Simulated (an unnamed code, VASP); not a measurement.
## One calculation of C, two programs

The input INCAR:

```
SYSTEM = C
PREC = Accurate
ENCUT = 520
EDIFF = 1E-6
ISMEAR = -1
SIGMA = 0.02
LREAL = .False.
LASPH = .True.
NELM = 80
ALGO = Normal
ISIF = 2
LWAVE = .False.
LCHARG = .True.
LDIPOL = .True.
IDIPOL = 3
DIPOL = 0.5 0.5 0.500
LELF = .True.
LVHAR = .True.
LVACPOTAV = .True.
NBANDS = 21
```

File KPOINTS:

```
Automatic mesh
0
Gamma
  14 14 1
  0 0 0
```

The input POSCAR:

```
C
1.0
    2.4973237396      0.0000000000      0.0000000000
   -1.2486618698      2.1627458000      0.0000000000
    0.0000000000      0.0000000000     20.5879000000
C
6
Direct
    0.0000000000      0.0000000000      0.3885783236
    0.3333333340      0.6666666660      0.4133386957
    0.3333333340      0.6666666660      0.4876198133
    0.6666666670      0.3333333330      0.5123801861
    0.6666666670      0.3333333330      0.5866613037
    0.0000000000      0.0000000000      0.6114216764
```

Input for the unnamed code:

```yaml
crystal:
  lattice:
    - [2.4973237396, 0.0, 0.0]
    - [-1.2486618698, 2.1627458, 0.0]
    - [0.0, 0.0, 20.5879]
  atoms:
    - { symbol: C, position: [0.0, 0.0, 0.3885783236] }
    - { symbol: C, position: [0.333333334, 0.666666666, 0.4133386957] }
    - { symbol: C, position: [0.333333334, 0.666666666, 0.4876198133] }
    - { symbol: C, position: [0.666666667, 0.333333333, 0.5123801861] }
    - { symbol: C, position: [0.666666667, 0.333333333, 0.5866613037] }
    - { symbol: C, position: [0.0, 0.0, 0.6114216764] }
kpoints:
  mp_grid: { grid: [14, 14, 1] }
scf:
  occupations: { method: fermi_dirac, width: 0.02 }
hamiltonian:
  xc: lda
  pseudopotentials: { kind: paw }
output:
  forces: true
  stress: true
  eigenvalues: true
  populations: true
efield:
  axis: 3
  amplitude: 0
  dipole_correction: true
```

Alike in both runs: task single point; functional LDA; k mesh 14 × 14 × 1; occupations fermi-dirac, width 0.02 eV; no spin polarisation.

|  | VASP | unnamed code |
| --- | --- | --- |
| version | VASP 6.6.1 | unnamed code |
| potentials or method | VASP PAW LDA potentials, release 64 (C) | PAW with the unnamed code's default frozen-core files, scalar-relativistic |
| plane-wave cutoff (eV) | 520 | 420 |
| valence electrons in the cell | 24 | 24 |

```tsv
	VASP	unnamed code	unnamed code less VASP
rms of the force components (eV/Å)	2.229	2.238	+0.0093
```

LDA's correlation is that of Perdew and Zunger in VASP and of Perdew and Wang (1992) in the unnamed code. Atom by atom the forces differ by 0.020 eV/Å (rms over components).

Time and hardware:

|  | unnamed code | VASP |
| --- | --- | --- |
| wall time | 2.5 s | not given |
| run on | 2 threads | 1 core |
| processor | Intel Xeon Platinum 8488C (Sapphire Rapids) | AMD EPYC 7R13 (Zen 3) |
| launch command | `dft run input.yaml --threads 2 --pin off --max-ram 4096MiB --backend cpu --events-out ev --progress --plain --runs-dir out` | `mpirun -np 1 vasp_std > vasp.out` |

Each run was timed once on a shared host, so it is rough. A time includes anything else that the run computed. The unnamed code was a development build. These times show the scale of the cost.
